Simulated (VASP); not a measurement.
Input of a VASP 6.6.1 run:

File INCAR:

```
PREC = Accurate
ENCUT = 520
EDIFF = 1E-6
ISMEAR = 0
SIGMA = 0.05
LREAL = False
LASPH = True
NELM = 150
ALGO = Normal
ISIF = 2
LWAVE = False
LCHARG = False
ISPIN = 2
MAGMOM = 7.64 0.07 0.07 0.07
LORBIT = 11
LMAXMIX = 6
LDAU = True
LDAUTYPE = 2
LDAUL = 3 -1
LDAUU = 6 0
LDAUJ = 0 0
LDAUPRINT = 1
GGA = PE
NBANDS = 38
```

KPOINTS

```
Automatic mesh
0
Gamma
  6 6 6
```

POSCAR

```
EuZn3
1.0
    4.4733079737      0.0000000000      0.0000000000
    0.0000000000      4.4733079737      0.0000000000
    0.0000000000      0.0000000000      4.4733079737
Eu Zn
1 3
Direct
    0.0000000000      0.0000000000      0.0000000000
    0.0000000000      0.5000000000      0.5000000000
    0.5000000000      0.5000000000      0.0000000000
    0.5000000000      0.0000000000      0.5000000000
```

Potentials or basis: VASP PAW PBE potentials, release 64 (Eu, Zn).

Command:

```sh
$ cat potpaw_PBE.64/Eu/POTCAR potpaw_PBE.64/Zn/POTCAR > POTCAR
$ mpirun -np 1 vasp_std > vasp.out
```

**Question.** Estimate the site moments.

**Answer.** Eu +6.77; Zn +0.03 μB.

**Question.** Estimate the net moment.

**Answer.** 7.56 μB per cell.

Eigenvalues of the final occupation matrices:
```tsv
site	spin	trace	eigenvalues
site 1 f	1	6.78	0.97 0.97 0.97 0.97 0.97 0.97 0.97
site 1 f	2	0.00	0.00 0.00 0.00 0.00 0.00 0.00 0.00
```

Caveat: spin-orbit coupling is left out, which moves the levels of the heavy elements. The state reached can hang on the start; a lower one may exist.

Timing: the PBE+U single point behind this (4 atoms in its input) needed 93 s on one MPI rank of Intel Xeon 6975P-C (Granite Rapids). The host was shared with other jobs, which can slow a run.
